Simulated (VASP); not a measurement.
# Co2HgSe2 (I4/mmm) in VASP: notebook

Aim: see how the results for Co2HgSe2 move with the level of theory and the settings. Levels: PBE, PBE+U. Tasks: single point.

All numbers are computed with VASP 6.6.1; they aren't measurements. Logs are shortened: lines on timing, memory, paths and dates and some standing lists are left out, and cuts for length are marked.

**1. The cell of the first run**

It takes space group I4/mmm (No. 139, tetragonal). The conventional cell has a = 3.636 Å, b = 3.636 Å, c = 17.621 Å, α = 90.00°, β = 90.00°, γ = 90.00°. Hg (site symmetry 4/mmm) has 4 Hg at 3.64 Å and 8 Se at 3.93 Å and 8 Co at 4.77 Å within 4.8 Å. Within 3.1 Å of Se (site symmetry 4mm) lie 4 Co at 2.31 Å. Co (site symmetry -4m2) has 4 Se at 2.31 Å and 4 Co at 2.57 Å within 3.1 Å.

**2. Single point, PBE**

Input file INCAR:

```
SYSTEM = Co2HgSe2
PREC = Accurate
ENCUT = 520
EDIFF = 1E-7
ISMEAR = -1
SIGMA = 0.0167
LREAL = .False.
LASPH = .True.
NELM = 100
ALGO = Normal
ISIF = 2
LWAVE = .False.
LCHARG = .False.
GGA = PE
NBANDS = 29
```

Input file KPOINTS:

```
Automatic mesh
0
Gamma
  5 5 5
  0 0 0
```

Input file POSCAR:

```
Co2HgSe2
1.0
    0.0000000000      3.6361827340     -0.0000001384
    3.6361827340      0.0000000000     -0.0000001384
    1.8180910316      1.8180910316     -8.8102717253
Hg Se Co
1 2 2
Direct
    0.0000000000      0.0000000000      0.0000000000
    0.3310764071      0.3310764071      0.3378471859
    0.6689235929      0.6689235929      0.6621528141
    0.7500000000      0.2500000000      0.5000000000
    0.2500000000      0.7500000000      0.5000000000
```

Potentials or basis: VASP PAW PBE potentials, release 64 (Hg, Se, Co).

Command:

```bash
> cat potpaw_PBE.64/Hg/POTCAR potpaw_PBE.64/Se/POTCAR potpaw_PBE.64/Co/POTCAR > POTCAR
> mpirun -np 1 vasp_std > vasp.out
```

OUTCAR:

```text
SYSTEM = Co2HgSe2
   PREC = Accurate
   ENCUT = 520
   EDIFF = 1E-7
   ISMEAR = -1
   LREAL = .False.
   LASPH = .True.
   NELM = 100
   ISIF = 2
   GGA = PE

 ion  position               nearest neighbor table
   1  0.000  0.000  0.000-
   2  0.331  0.331  0.338-   4 2.31   5 2.31   5 2.31   4 2.31
   3  0.669  0.669  0.662-   4 2.31   5 2.31   5 2.31   4 2.31
   4  0.750  0.250  0.500-   2 2.31   3 2.31   2 2.31   3 2.31   5 2.57   5 2.57   5 2.57   5 2.57

   5  0.250  0.750  0.500-   2 2.31   3 2.31   2 2.31   3 2.31   4 2.57   4 2.57   4 2.57   4 2.57

  LATTYP: Found a body centered tetragonal cell.
 ALAT       =     3.6361827340
 C/A-ratio  =     4.8458904469

  Lattice vectors:

 A1 = (  -1.8180910316,   1.8180917024,   8.8102715869)
 A2 = (   1.8180917024,  -1.8180910316,   8.8102715869)
 A3 = (   1.8180910316,   1.8180910316,  -8.8102717253)

Analysis of symmetry for initial positions (statically):
=====================================================================
 Subroutine PRICEL returns:
 Original cell was already a primitive cell.

 Routine SETGRP: Setting up the symmetry group for a
 body centered tetragonal supercell.

 Subroutine GETGRP returns: Found 16 space group operations
 (whereof 16 operations were pure point group operations)
 out of a pool of 16 trial point group operations.

The static configuration has the point symmetry D_4h.

Analysis of symmetry for dynamics (positions and initial velocities):
=====================================================================
 Subroutine PRICEL returns:
 Original cell was already a primitive cell.

 Routine SETGRP: Setting up the symmetry group for a
 body centered tetragonal supercell.

 Subroutine GETGRP returns: Found 16 space group operations
 (whereof 16 operations were pure point group operations)
 out of a pool of 16 trial point group operations.

The dynamic configuration has the point symmetry D_4h.

 Subroutine INISYM returns: Found 16 space group operations
 (whereof 16 operations are pure point group operations),
 and found     1 'primitive' translations

----------------------------------------------------------------------------------------

                                     Primitive cell

  volume of cell :     116.4879

  direct lattice vectors                    reciprocal lattice vectors
     0.000000000  3.636182734 -0.000000138     0.000000002  0.275013684  0.056751929
     3.636182734  0.000000000 -0.000000138     0.275013684  0.000000002  0.056751929
     1.818091032  1.818091032 -8.810271725    -0.000000004 -0.000000004 -0.113503879

  length of vectors
     3.636182734  3.636182734  9.177788289     0.280808311  0.280808311  0.113503879

  position of ions in fractional coordinates (direct lattice)
     0.000000000  0.000000000  0.000000000
     0.331076407  0.331076407  0.337847186
     0.668923593  0.668923593  0.662152814
     0.750000000  0.250000000  0.500000000
     0.250000000  0.750000000  0.500000000

  ion indices of the primitive-cell ions
   primitive index   ion index
                 1           1
                 2           2
                 3           3
                 4           4
                 5           5

----------------------------------------------------------------------------------------

 KPOINTS: Automatic mesh

Automatic generation of k-mesh.
 Grid dimensions read from file:
 generate k-points for:    5    5    5

 Generating k-lattice:

  Cartesian coordinates                     Fractional coordinates (reciprocal lattice)
     0.000000000  0.055002737  0.011350386     0.200000000  0.000000000  0.000000000
     0.055002737  0.000000000  0.011350386     0.000000000  0.200000000  0.000000000
    -0.000000001 -0.000000001 -0.022700776     0.000000000  0.000000000  0.200000000

  Length of vectors
     0.056161662  0.056161662  0.022700776

  Shift w.r.t. Gamma in fractional coordinates (k-lattice)
     0.000000000  0.000000000  0.000000000

 Subroutine IBZKPT returns following result:
 ===========================================

 Found     18 irreducible k-points:

 Following reciprocal coordinates:
            Coordinates               Weight
  0.000000  0.000000  0.000000      1.000000
  0.200000 -0.000000  0.000000      8.000000
  0.400000 -0.000000  0.000000      8.000000
  0.200000  0.200000  0.000000      8.000000
  0.400000  0.200000 -0.000000     16.000000
 -0.400000  0.200000 -0.000000     16.000000
[... 10 lines left out ...]
  0.000000  0.000000  0.400000      2.000000
 -0.200000 -0.000000  0.400000      4.000000
   k-points           NKPTS =     18   k-points in BZ     NKDIM =     18   number of bands    NBANDS=     29
   number of dos      NEDOS =    301   number of ions     NIONS =      5
   total plane-waves  NPLWV =  54880
   dimension x,y,z NGX =    28 NGY =   28 NGZ =   70
   dimension x,y,z NGXF=    56 NGYF=   56 NGZF=  140
   ions per type =               1   2   2
   NGX,Y,Z   is equivalent  to a cutoff of  12.80, 12.80, 12.68 a.u.
   NGXF,Y,Z  is equivalent  to a cutoff of  25.60, 25.60, 25.36 a.u.
 SYSTEM =  Co2HgSe2
   PREC   = accura    normal or accurate (medium, high low for compatibility)
   ISTART =      0    job   : 0-new  1-cont  2-samecut
   ICHARG =      2    charge: 1-file 2-atom 10-const
   ISPIN  =      1    spin polarized calculation?
   LNONCOLLINEAR =      F non collinear calculations
   LSORBIT =      F    spin-orbit coupling
   LASPH  =      T    aspherical Exc in radial PAW
   ENCUT  =  520.0 eV  38.22 Ry    6.18 a.u.   6.76  6.76 17.06*2*pi/ulx,y,z
   NELM   =    100;   NELMIN=  2; NELMDL= -5     # of ELM steps
   EDIFF  = 0.1E-06   stopping-criterion for ELM
   LREAL  =      F    real-space projection
   EDIFFG = 0.1E-05   stopping-criterion for IOM
   NSW    =      0    number of steps for IOM
   IBRION =     -1    ionic relax: 0-MD 1-quasi-New 2-CG
   NFREE  =      0    steps in history (QN), initial steepest desc. (CG)
   ISIF   =      2    stress and relaxation
   ISYM   =      2    0-nonsym 1-usesym 2-fastsym
   POTIM  = 0.5000    time-step for ionic-motion
   TEBEG  =    0.0;   TEEND  =   0.0 temperature during run
   PSTRESS=    0.0 pullay stress
   NELECT =      42.0000    total number of electrons
   NUPDOWN=      -1.0000    fix difference up-down
   EMIN   =  10.00;   EMAX   =-10.00  energy-range for DOS
   EFERMI =   0.00;   METHOD = LEGACY
   ISMEAR =    -1;   SIGMA  =   0.02  broadening in eV -4-tet -1-fermi 0-gaus
   EFERMI_NEDOS =   21; number of points for ismear=-14 and -15
   IALGO  =     38    algorithm
   IMIX   =      4    mixing-type and parameters
     AMIX     =   0.40;   BMIX     =  1.00
     AMIX_MAG =   1.60;   BMIX_MAG =  1.00
  volume/ion in A,a.u.               =      23.30       157.22
  Fermi-wavevector in a.u.,A,eV,Ry     =   1.165193  2.201895 18.472272  1.357674
  Thomas-Fermi vector in A             =   2.301721
   LORBIT       =      0    0 simple, 1 ext, 2 COOP (PROOUT), +10 PAW based schemes
   GGA     = PE    functional components
   LHFCALC =     F    Hartree Fock is set to
   AEXX    =    0.0000 exact exchange contribution
   IVDW    =     0    specifies the selected vdW correction
   LEPSILON=     F    determine dielectric tensor
   LRPA    =     F    only Hartree local field effects (RPA)
 non-spin polarized calculation
  energy-cutoff  :      520.00
  volume of cell :      116.49
 maximum number of plane-waves:      3156
   NGX = 13   NGY = 13   NGZ = 35

 number of electron      41.9999999 magnetization

 Free energy of the ion-electron system (eV)
  ---------------------------------------------------
  ext. energy  EPLUGINS =         0.00000000
  ---------------------------------------------------
  free energy    TOTEN  =       -22.30896572 eV

  energy without entropy =      -22.30778496  energy(sigma->0) =      -22.30837534

 E-fermi :   3.2701     XC(G=0):  -9.3715

 val. band max:        3.1867023446   @ k =  -0.4000   0.2000  -0.0000
 cond. band min:       3.2748578195   @ k =   0.0000   0.0000   0.2000
 fundamental gap:      0.0881554750
 Fermi energy:         3.2701291427

 k-point     1 :       0.0000    0.0000    0.0000
  band No.  band energies     occupation
      1     -11.6040      2.00000
      2     -10.6822      2.00000
      3      -2.9122      2.00000
      4      -2.8111      2.00000
      5      -2.6490      2.00000
      6      -2.3235      2.00000
[... 21 lines left out ...]
     28       9.2792      0.00000
     29       9.4390      0.00000

 k-point     2 :       0.2000   -0.0000    0.0000
  band No.  band energies     occupation
      1     -11.3831      2.00000
      2     -10.6113      2.00000
      3      -2.7504      2.00000
      4      -2.5762      2.00000
      5      -2.5331      2.00000
      6      -2.4254      2.00000
[... 21 lines left out ...]
     28       8.9087      0.00000
     29      10.3048      0.00000

 k-point     3 :       0.4000   -0.0000    0.0000
  band No.  band energies     occupation
      1     -10.8957      2.00000
      2     -10.5810      2.00000
      3      -2.7285      2.00000
      4      -2.6991      2.00000
      5      -2.5329      2.00000
      6      -2.4949      2.00000
[... 21 lines left out ...]
     28       9.3285      0.00000
     29      10.1505      0.00000

 k-point     4 :       0.2000    0.2000    0.0000
  band No.  band energies     occupation
      1     -11.1754      2.00000
      2     -10.5307      2.00000
      3      -2.5758      2.00000
      4      -2.5213      2.00000
      5      -2.4886      2.00000
      6      -2.4064      2.00000
[... 405 lines left out ...]
     28       9.5490      0.00000
     29       9.7400      0.00000

 k-point    17 :       0.0000    0.0000    0.4000
  band No.  band energies     occupation
      1     -11.6012      2.00000
      2     -10.6870      2.00000
      3      -2.8112      2.00000
      4      -2.6960      2.00000
      5      -2.6472      2.00000
      6      -2.3251      2.00000
[... 21 lines left out ...]
     28       9.2975      0.00000
     29       9.4327      0.00000

 k-point    18 :      -0.2000   -0.0000    0.4000
  band No.  band energies     occupation
      1     -11.3809      2.00000
      2     -10.6146      2.00000
      3      -2.7465      2.00000
      4      -2.6105      2.00000
      5      -2.5380      2.00000
      6      -2.3150      2.00000
[... 21 lines left out ...]
     28       9.2192      0.00000
     29       9.8325      0.00000

------------------------ aborting loop because EDIFF is reached ----------------------------------------

  FORCE on cell =-STRESS in cart. coord.  units (eV):
  Direction    XX          YY          ZZ          XY          YZ          ZX
  --------------------------------------------------------------------------------------
  -------------------------------------------------------------------------------------
  Total        0.0426601      0.0426601      0.0534507      0.0000000      0.0000000      0.0000000
  in kB        0.5867482      0.5867482      0.7351619      0.0000000      0.0000000      0.0000000
  external PRESSURE =       0.6362194 kB  Pullay stress =       0.0000000 kB

 VOLUME and BASIS-vectors are now :
 -----------------------------------------------------------------------------
  energy-cutoff  :      520.00
  volume of cell :      116.49
      direct lattice vectors                 reciprocal lattice vectors
     0.000000000  3.636182734 -0.000000138     0.000000002  0.275013684  0.056751929
     3.636182734  0.000000000 -0.000000138     0.275013684  0.000000002  0.056751929
     1.818091032  1.818091032 -8.810271725    -0.000000004 -0.000000004 -0.113503879

 POSITION                                       TOTAL-FORCE (eV/Angst)
 -----------------------------------------------------------------------------------
      0.00000      0.00000      0.00000        -0.000000      0.000000      0.000000
      1.81809      1.81809     -2.97653         0.000000      0.000000      0.021209
      3.63618      3.63618     -5.83375        -0.000000     -0.000000     -0.021209
      1.81809      3.63618     -4.40514         0.000000     -0.000000     -0.000000
      3.63618      1.81809     -4.40514         0.000000     -0.000000      0.000000
 -----------------------------------------------------------------------------------
    total drift:                                0.000000      0.000000     -0.000000

  FREE ENERGIE OF THE ION-ELECTRON SYSTEM (eV)
  ---------------------------------------------------
  free  energy   TOTEN  =       -22.3089657177 eV

  energy  without entropy=      -22.3077849643  energy(sigma->0) =      -22.30837534
```

Wall time 35 s (1 thread of Intel Xeon 6975P-C (Granite Rapids), shared host); peak memory 0.25 GiB.

Results:

```yaml
Free_energy: -22.3090 eV
Pressure: 0.1 GPa
Largest_force: 0.021 eV/Å
Band_gap_on_the_k_mesh: zero (bands 21 and 22 overlap by 1.12 eV)
```

Forces on the atoms (eV/Å):
```
Hg   0.000  0.000  0.000
Se   0.000  0.000  0.021
Se   0.000  0.000 -0.021
Co   0.000  0.000  0.000
Co   0.000  0.000  0.000
```

Caveat: spin-orbit coupling is left out, which moves the levels of the heavy elements; the run has no spin polarisation.

[end of part 1 of 2]

The gap in the log of VASP goes by the Fermi energy; the results here count the filled bands.